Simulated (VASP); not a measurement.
# Si2Mo (I4/mmm) in VASP: a series of runs

Si2Mo is run at these levels: PBEsol; tasks: single point.

Everything below comes from runs of VASP 6.6.1. Logs are shortened: lines on timing, memory, paths and dates and some standing lists are left out, and cuts for length are marked.

## (1) The cell of the first run

It takes space group I4/mmm (No. 139, tetragonal). The conventional cell has a = 3.190 Å, b = 3.190 Å, c = 7.626 Å, α = 90.00°, β = 90.00°, γ = 90.00°. Si (site symmetry 4mm) has 9 Si at 2.52 to 3.19 Å and 5 Mo at 2.56 to 2.58 Å within 3.3 Å. Within 3.4 Å of Mo (site symmetry 4/mmm) lie 10 Si at 2.56 to 2.58 Å and 4 Mo at 3.19 Å.

## (2) Single point, PBEsol (strain +0.000 along x and y, -0.025 along z)

Input file INCAR:

```
ALGO     = Normal         # electronic algorithm
EDIFF    = 1E-7           # SCF threshold, eV
ENCUT    = 520            # plane-wave cutoff, eV
GGA      = PS             # functional
ISIF     = 2              # what is computed and relaxed
ISMEAR   = 0              # smearing method
LASPH    = True           # aspherical terms in the spheres
LCHARG   = True           # write CHGCAR
LELF     = True           # ELF
LREAL    = False          # projectors in reciprocal space
LVHAR    = True         
LWAVE    = False          # write WAVECAR
NBANDS   = 18             # bands
NELM     = 80             # most SCF steps
PREC     = Accurate       # precision mode
SIGMA    = 0.15           # smearing width, eV
```

Input file KPOINTS:

```
k-points
0
Gamma
  20 20 20
```

Input file POSCAR:

```
Si2Mo
1.0
   -1.5950350805      1.5950350805      3.8129247000
    1.5950350805     -1.5950350805      3.8129247000
    1.5950350805      1.5950350805     -3.8129247000
Si Mo
2 1
Direct
    0.3350596655      0.3350596655      0.0000000000
    0.6649403345      0.6649403345      0.0000000000
    0.0000000000      0.0000000000      0.0000000000
```

Potentials or basis: VASP PAW PBE potentials, release 64 (Si, Mo_sv).

Command:

```console
> cat potpaw_PBE.64/Si/POTCAR potpaw_PBE.64/Mo_sv/POTCAR > POTCAR
> mpirun -np 1 vasp_std > vasp.out
```

OUTCAR:

```text
EDIFF = 1E-7
   ENCUT = 520
   GGA = PS
   ISIF = 2
   ISMEAR = 0
   LASPH = True
   LREAL = False
   NELM = 80
   PREC = Accurate

 ion  position               nearest neighbor table
   1  0.335  0.335  0.000-   2 2.52   3 2.56   3 2.58   3 2.58   3 2.58   3 2.58   2 2.60   2 2.60
                             2 2.60   2 2.60
   2  0.665  0.665  0.000-   1 2.52   3 2.56   3 2.58   3 2.58   3 2.58   3 2.58   1 2.60   1 2.60
                             1 2.60   1 2.60
   3  0.000  0.000  0.000-   1 2.56   2 2.56   1 2.58   2 2.58   2 2.58   2 2.58   1 2.58   1 2.58
                             2 2.58   1 2.58

  LATTYP: Found a body centered tetragonal cell.
 ALAT       =     3.1900701610
 C/A-ratio  =     2.3904958246

  Lattice vectors:

 A1 = (  -1.5950350805,   1.5950350805,   3.8129247000)
 A2 = (   1.5950350805,  -1.5950350805,   3.8129247000)
 A3 = (   1.5950350805,   1.5950350805,  -3.8129247000)

Analysis of symmetry for initial positions (statically):
=====================================================================
 Subroutine PRICEL returns:
 Original cell was already a primitive cell.

 Routine SETGRP: Setting up the symmetry group for a
 body centered tetragonal supercell.

 Subroutine GETGRP returns: Found 16 space group operations
 (whereof 16 operations were pure point group operations)
 out of a pool of 16 trial point group operations.

The static configuration has the point symmetry D_4h.

Analysis of symmetry for dynamics (positions and initial velocities):
=====================================================================
 Subroutine PRICEL returns:
 Original cell was already a primitive cell.

 Routine SETGRP: Setting up the symmetry group for a
 body centered tetragonal supercell.

 Subroutine GETGRP returns: Found 16 space group operations
 (whereof 16 operations were pure point group operations)
 out of a pool of 16 trial point group operations.

The dynamic configuration has the point symmetry D_4h.

 Subroutine INISYM returns: Found 16 space group operations
 (whereof 16 operations are pure point group operations),
 and found     1 'primitive' translations

----------------------------------------------------------------------------------------

                                     Primitive cell

  volume of cell :      38.8024

  direct lattice vectors                    reciprocal lattice vectors
    -1.595035080  1.595035080  3.812924700     0.000000000  0.313472729  0.131132933
     1.595035080 -1.595035080  3.812924700     0.313472729  0.000000000  0.131132933
     1.595035080  1.595035080 -3.812924700     0.313472729  0.313472729  0.000000000

  length of vectors
     4.430199610  4.430199610  4.430199610     0.339795524  0.339795524  0.443317385

  position of ions in fractional coordinates (direct lattice)
     0.335059665  0.335059665  0.000000000
     0.664940335  0.664940335  0.000000000
     0.000000000  0.000000000  0.000000000

  ion indices of the primitive-cell ions
   primitive index   ion index
                 1           1
                 2           2
                 3           3

----------------------------------------------------------------------------------------

 KPOINTS: k-points

Automatic generation of k-mesh.
 Grid dimensions read from file:
 generate k-points for:   20   20   20

 Generating k-lattice:

  Cartesian coordinates                     Fractional coordinates (reciprocal lattice)
     0.000000000  0.015673636  0.006556647     0.050000000  0.000000000  0.000000000
     0.015673636  0.000000000  0.006556647     0.000000000  0.050000000  0.000000000
     0.015673636  0.015673636  0.000000000     0.000000000  0.000000000  0.050000000

  Length of vectors
     0.016989776  0.016989776  0.022165869

  Shift w.r.t. Gamma in fractional coordinates (k-lattice)
     0.000000000  0.000000000  0.000000000

 Subroutine IBZKPT returns following result:
 ===========================================

 Found    641 irreducible k-points:

 Following reciprocal coordinates:
            Coordinates               Weight
  0.000000  0.000000  0.000000      1.000000
  0.050000  0.000000  0.000000      8.000000
  0.100000  0.000000 -0.000000      8.000000
  0.150000  0.000000 -0.000000      8.000000
  0.200000  0.000000 -0.000000      8.000000
  0.250000  0.000000  0.000000      8.000000
[... 16 lines left out ...]
 -0.400000  0.050000  0.000000     16.000000
 -0.350000  0.050000  0.000000     16.000000
 [... further k-points ...]
   k-points           NKPTS =    641   k-points in BZ     NKDIM =    641   number of bands    NBANDS=     18
   number of dos      NEDOS =    301   number of ions     NIONS =      3
   total plane-waves  NPLWV =  46656
   dimension x,y,z NGX =    36 NGY =   36 NGZ =   36
   dimension x,y,z NGXF=    72 NGYF=   72 NGZF=   72
   ions per type =               2   1
   NGX,Y,Z   is equivalent  to a cutoff of  13.51, 13.51, 13.51 a.u.
   NGXF,Y,Z  is equivalent  to a cutoff of  27.02, 27.02, 27.02 a.u.
 SYSTEM =  unknown system
   PREC   = accura    normal or accurate (medium, high low for compatibility)
   ISTART =      0    job   : 0-new  1-cont  2-samecut
   ICHARG =      2    charge: 1-file 2-atom 10-const
   ISPIN  =      1    spin polarized calculation?
   LNONCOLLINEAR =      F non collinear calculations
   LSORBIT =      F    spin-orbit coupling
   LASPH  =      T    aspherical Exc in radial PAW
   ENCUT  =  520.0 eV  38.22 Ry    6.18 a.u.   8.24  8.24  8.24*2*pi/ulx,y,z
   NELM   =     80;   NELMIN=  2; NELMDL= -5     # of ELM steps
   EDIFF  = 0.1E-06   stopping-criterion for ELM
   LREAL  =      F    real-space projection
   EDIFFG = 0.1E-05   stopping-criterion for IOM
   NSW    =      0    number of steps for IOM
   IBRION =     -1    ionic relax: 0-MD 1-quasi-New 2-CG
   NFREE  =      0    steps in history (QN), initial steepest desc. (CG)
   ISIF   =      2    stress and relaxation
   ISYM   =      2    0-nonsym 1-usesym 2-fastsym
   POTIM  = 0.5000    time-step for ionic-motion
   TEBEG  =    0.0;   TEEND  =   0.0 temperature during run
   PSTRESS=    0.0 pullay stress
   NELECT =      22.0000    total number of electrons
   NUPDOWN=      -1.0000    fix difference up-down
   EMIN   =  10.00;   EMAX   =-10.00  energy-range for DOS
   EFERMI =   0.00;   METHOD = LEGACY
   ISMEAR =     0;   SIGMA  =   0.15  broadening in eV -4-tet -1-fermi 0-gaus
   EFERMI_NEDOS =   21; number of points for ismear=-14 and -15
   IALGO  =     38    algorithm
   IMIX   =      4    mixing-type and parameters
     AMIX     =   0.40;   BMIX     =  1.00
     AMIX_MAG =   1.60;   BMIX_MAG =  1.00
  volume/ion in A,a.u.               =      12.93        87.28
  Fermi-wavevector in a.u.,A,eV,Ry     =   1.354969  2.560521 24.979509  1.835942
  Thomas-Fermi vector in A             =   2.482096
   LORBIT       =      0    0 simple, 1 ext, 2 COOP (PROOUT), +10 PAW based schemes
   GGA     = PS    functional components
   LHFCALC =     F    Hartree Fock is set to
   AEXX    =    0.0000 exact exchange contribution
   IVDW    =     0    specifies the selected vdW correction
   LEPSILON=     F    determine dielectric tensor
   LRPA    =     F    only Hartree local field effects (RPA)
 non-spin polarized calculation
 Gauss-broadening in eV      SIGMA  =   0.15
  energy-cutoff  :      520.00
  volume of cell :       38.80
 maximum number of plane-waves:      1065
 NGX is ok and might be reduce to    36

 number of electron      22.0000000 magnetization

 Free energy of the ion-electron system (eV)
  ---------------------------------------------------
  ext. energy  EPLUGINS =         0.00000000
  ---------------------------------------------------
  free energy    TOTEN  =       -25.03417282 eV

  energy without entropy =      -25.03179843  energy(sigma->0) =      -25.03298562

 E-fermi :  12.6402     XC(G=0): -12.6801

 val. band max:       12.6384227245   @ k =  -0.4000   0.5000   0.3500
 cond. band min:      12.6510672058   @ k =  -0.0500   0.0500   0.0000
 fundamental gap:      0.0126444813
 Fermi energy:        12.6401661086

 k-point     1 :       0.0000    0.0000    0.0000
  band No.  band energies     occupation
      1     -47.8638      2.00000
      2     -22.0594      2.00000
      3     -21.9949      2.00000
      4     -21.9949      2.00000
      5      -0.9652      2.00000
      6       6.1263      2.00000
[... 10 lines left out ...]
     17      18.1790      0.00000
     18      18.1790      0.00000

 k-point     2 :       0.0500    0.0000    0.0000
  band No.  band energies     occupation
      1     -47.8633      2.00000
      2     -22.0590      2.00000
      3     -22.0018      2.00000
      4     -21.9942      2.00000
      5      -0.9183      2.00000
      6       6.1335      2.00000
[... 10 lines left out ...]
     17      18.1936      0.00000
     18      18.4459      0.00000

 k-point     3 :       0.1000    0.0000   -0.0000
  band No.  band energies     occupation
      1     -47.8619      2.00000
      2     -22.0577      2.00000
      3     -22.0217      2.00000
      4     -21.9924      2.00000
      5      -0.7783      2.00000
      6       6.1480      2.00000
[... 10 lines left out ...]
     17      18.2750      0.00000
     18      19.0655      0.00000

 k-point     4 :       0.1500    0.0000   -0.0000
  band No.  band energies     occupation
      1     -47.8596      2.00000
      2     -22.0565      2.00000
      3     -22.0520      2.00000
      4     -21.9895      2.00000
      5      -0.5482      2.00000
      6       6.1438      2.00000
[... 375 lines left out ...]
      4     -21.9759      2.00000
      5       2.3043      2.00000
      6       3.7432      2.00000
[... 10 lines left out ...]
     17      19.7786      0.00000
     18      20.8000      0.00000

 k-point    23 :      -0.4000    0.0500    0.0000
  band No.  band energies     occupation
      1     -47.8451      2.00000
      2     -22.2437      2.00000
      3     -22.0414      2.00000
      4     -21.9777      2.00000
      5       1.6898      2.00000
      6       4.3764      2.00000
[... 10 lines left out ...]
     17      19.8847      0.00000
     18      21.5389      0.00000

 k-point    24 :      -0.3500    0.0500    0.0000
  band No.  band energies     occupation
      1     -47.8474      2.00000
      2     -22.2138      2.00000
      3     -22.0432      2.00000
      4     -21.9807      2.00000
      5       1.1158      2.00000
      6       4.9898      2.00000
[... 10 lines left out ...]
     17      20.0170      0.00000
     18      21.5800      0.00000

 [... further k-points ...]

------------------------ aborting loop because EDIFF is reached ----------------------------------------

  FORCE on cell =-STRESS in cart. coord.  units (eV):
  Direction    XX          YY          ZZ          XY          YZ          ZX
  --------------------------------------------------------------------------------------
  -------------------------------------------------------------------------------------
  Total        0.7402566      0.7402566      3.6533327      0.0000000      0.0000000     -0.0000000
  in kB       30.5656869     30.5656869    150.8485375      0.0000000      0.0000000     -0.0000000
  external PRESSURE =      70.6599704 kB  Pullay stress =       0.0000000 kB

 VOLUME and BASIS-vectors are now :
 -----------------------------------------------------------------------------
  energy-cutoff  :      520.00
  volume of cell :       38.80
      direct lattice vectors                 reciprocal lattice vectors
    -1.595035080  1.595035080  3.812924700     0.000000000  0.313472729  0.131132933
     1.595035080 -1.595035080  3.812924700     0.313472729  0.000000000  0.131132933
     1.595035080  1.595035080 -3.812924700     0.313472729  0.313472729  0.000000000

 POSITION                                       TOTAL-FORCE (eV/Angst)
 -----------------------------------------------------------------------------------
      0.00000      0.00000      2.55511        -0.000000     -0.000000     -0.081484
      0.00000      0.00000      5.07073         0.000000      0.000000      0.081484
      0.00000      0.00000      0.00000        -0.000000     -0.000000      0.000000
 -----------------------------------------------------------------------------------
    total drift:                               -0.000000      0.000000      0.000000

  FREE ENERGIE OF THE ION-ELECTRON SYSTEM (eV)
  ---------------------------------------------------
  free  energy   TOTEN  =       -25.0341728189 eV

  energy  without entropy=      -25.0317984290  energy(sigma->0) =      -25.03298562
```

It took 4.8 min on 1 thread of Intel Xeon 6975P-C (Granite Rapids), shared host; peak memory 0.53 GiB.

What came out:

- Free energy: -25.0342 eV
- Pressure: 7.1 GPa
- Largest force: 0.081 eV/Å
- Band gap on the k mesh: zero (bands 11 and 12 overlap by 0.98 eV)

Forces on the atoms (eV/Å):
```
Si   0.000  0.000 -0.081
Si   0.000  0.000  0.081
Mo   0.000  0.000  0.000
```

Stress tensor (GPa, compression positive):
```
 3.06  0.00  0.00
 0.00  3.06  0.00
 0.00  0.00 15.08
```

Caveat: the cell differs from its parent crystal (strain +0.000 along x and y, -0.025 along z); the stress differs along the axes, from 3 to 15 GPa; the PAW data sets were made with another functional, which shifts forces and pressure a little.

## (3) Single point, PBEsol (strain -0.025 along x and y, +0.050 along z)

Input file INCAR:

```
SYSTEM = Si2Mo
PREC = Accurate
ENCUT = 520
EDIFF = 1E-6
ISMEAR = 0
SIGMA = 0.15
LREAL = .False.
LASPH = .True.
NELM = 60
ALGO = Normal
ISIF = 2
LWAVE = .False.
LCHARG = .False.
GGA = PS
NBANDS = 18
```

Input file KPOINTS:

```
Automatic mesh
0
Gamma
  20 20 20
  0 0 0
```

Input file POSCAR:

```
Si2Mo
1.0
   -1.5551592035      1.5551592035      4.1062266000
    1.5551592035     -1.5551592035      4.1062266000
    1.5551592035      1.5551592035     -4.1062266000
Si Mo
2 1
Direct
    0.3350596655      0.3350596655      0.0000000000
    0.6649403345      0.6649403345      0.0000000000
    0.0000000000      0.0000000000      0.0000000000
```

Potentials or basis: VASP PAW PBE potentials, release 64 (Si, Mo_sv).

Command:

```console
> cat potpaw_PBE.64/Si/POTCAR potpaw_PBE.64/Mo_sv/POTCAR > POTCAR
> mpirun -np 1 vasp_std > vasp.out
```

It took 4.2 min on 1 thread of Intel Xeon 6975P-C (Granite Rapids), shared host; peak memory 0.54 GiB.

Results (log left out):

* Free energy: -24.9130 eV
* Pressure: 0.6 GPa
* Largest force: 0.096 eV/Å
* Band gap on the k mesh: zero (bands 11 and 12 overlap by 1.04 eV)

Forces in eV/Å, atoms in the order of the input:
```
Si   0.000  0.000  0.096
Si   0.000  0.000 -0.096
Mo   0.000  0.000  0.000
```

Stress tensor (GPa, compression positive):
```
  9.21   0.00   0.00
  0.00   9.21   0.00
  0.00   0.00 -16.72
```

Levels at points of the mesh, in eV from the Fermi level:
```
           k point  band 7  band 8  band 9  band 10  band 11  band 12  band 13  band 14  band 15  band 16
(0.00, 0.00, 0.00)   -4.44   -3.36   -2.42    -2.42     0.67     3.08     3.50     3.60     4.00     4.00
(0.50, 0.00, 0.00)   -5.39   -4.74   -2.90    -2.35    -0.42     2.37     3.37     3.49     3.68     5.92
(0.50, 0.50, 0.00)   -5.73   -5.25   -4.50    -3.67    -1.23     2.40     2.49     2.51     2.61     4.50
(0.50, 0.50, 0.50)   -3.72   -2.42   -0.74    -0.74    -0.07    -0.07     0.75     3.36     4.94     5.64
```

Caveat: the cell differs from its parent crystal (strain -0.025 along x and y, +0.050 along z); the stress differs along the axes, from -17 to 9 GPa; the PAW data sets were made with another functional, which shifts forces and pressure a little.

## (4) Single point, PBEsol (strain +0.025 along x and y, -0.050 along z)

Input file INCAR:

```
SYSTEM = Si2Mo
PREC = Accurate
ENCUT = 520
EDIFF = 1E-6
ISMEAR = 0
SIGMA = 0.15
LREAL = .FALSE.
LASPH = .TRUE.
NELM = 100
ALGO = Normal
ISIF = 2
LWAVE = .FALSE.
LCHARG = .TRUE.
GGA = PS
LELF = .TRUE.
LVHAR = .TRUE.
NBANDS = 18
```

Input file KPOINTS:

```
regular mesh
0
G
  20 20 20
  0 0 0
```

Input file POSCAR:

```
Si2Mo
1.0
   -1.6349109575      1.6349109575      3.7151574000
    1.6349109575     -1.6349109575      3.7151574000
    1.6349109575      1.6349109575     -3.7151574000
Si Mo
2 1
Direct
    0.3350596655      0.3350596655      0.0000000000
    0.6649403345      0.6649403345      0.0000000000
    0.0000000000      0.0000000000      0.0000000000
```

Command:

```console
> cat potpaw_PBE.64/Si/POTCAR potpaw_PBE.64/Mo_sv/POTCAR > POTCAR
> mpirun -np 1 vasp_std > vasp.out
```

It took 4.5 min on 1 thread of Intel Xeon 6975P-C (Granite Rapids), shared host; peak memory 0.54 GiB.

Results (log left out):

* Free energy: -24.8734 eV
* Pressure: 3.7 GPa
* Largest force: 0.044 eV/Å
* Band gap on the k mesh: zero (bands 11 and 12 overlap by 0.69 eV)

Forces in eV/Å, atoms in the order of the input:
```
Si   0.000  0.000 -0.044
Si   0.000  0.000  0.044
Mo   0.000  0.000  0.000
```

Stress tensor (GPa, compression positive):
```
-7.62  0.00  0.00
 0.00 -7.62  0.00
 0.00  0.00 26.47
```

Levels at points of the mesh, in eV from the Fermi level:
| k point | band 9 | band 10 | band 11 | band 12 | band 13 | band 14 |
| --- | --- | --- | --- | --- | --- | --- |
| (0.00, 0.00, 0.00) | -2.78 | -2.19 | 0.21 | 3.12 | 3.20 | 3.20 |
| (0.50, 0.00, 0.00) | -2.77 | -2.26 | -0.51 | 2.16 | 2.93 | 4.70 |
| (0.50, 0.50, 0.00) | -4.38 | -2.43 | -1.13 | 2.20 | 2.90 | 4.23 |
| (0.50, 0.50, 0.50) | -0.76 | -0.76 | -0.31 | -0.31 | 0.42 | 5.79 |

Caveat: the cell differs from its parent crystal (strain +0.025 along x and y, -0.050 along z); the stress differs along the axes, from -8 to 26 GPa; the PAW data sets were made with another functional, which shifts forces and pressure a little.

## (5) Overview

| cell | gap on the mesh (eV) | pressure (GPa) | largest force (eV/Å) |
| --- | --- | --- | --- |
| a = 4.430 Å, angles 137.8, 137.8, 61.2°, 3 atoms | none | 7.1 | 0.08 |
| a = 4.658 Å, angles 141.0, 141.0, 56.3°, 3 atoms | none | 0.6 | 0.10 |
| a = 4.376 Å, angles 136.1, 136.1, 63.8°, 3 atoms | none | 3.7 | 0.04 |

Alike in all rows: task single point; level PBEsol; potentials or basis VASP PAW PBE potentials, release 64 (Si, Mo_sv); no spin polarisation; k mesh 20 × 20 × 20; cutoff (eV) 520; smearing gaussian 0.15 eV.

Caveats: the PAW data sets were made with another functional, which shifts forces and pressure a little; the stress differs along the axes, from 3 to 15 GPa (at least some runs); the stress differs along the axes, from -17 to 9 GPa (at least some runs); the stress differs along the axes, from -8 to 26 GPa (at least some runs).

Total energies depend on the potentials used, so only differences within one code and one set of settings carry meaning.

The gap in the log of VASP goes by the Fermi energy; the results here count the filled bands.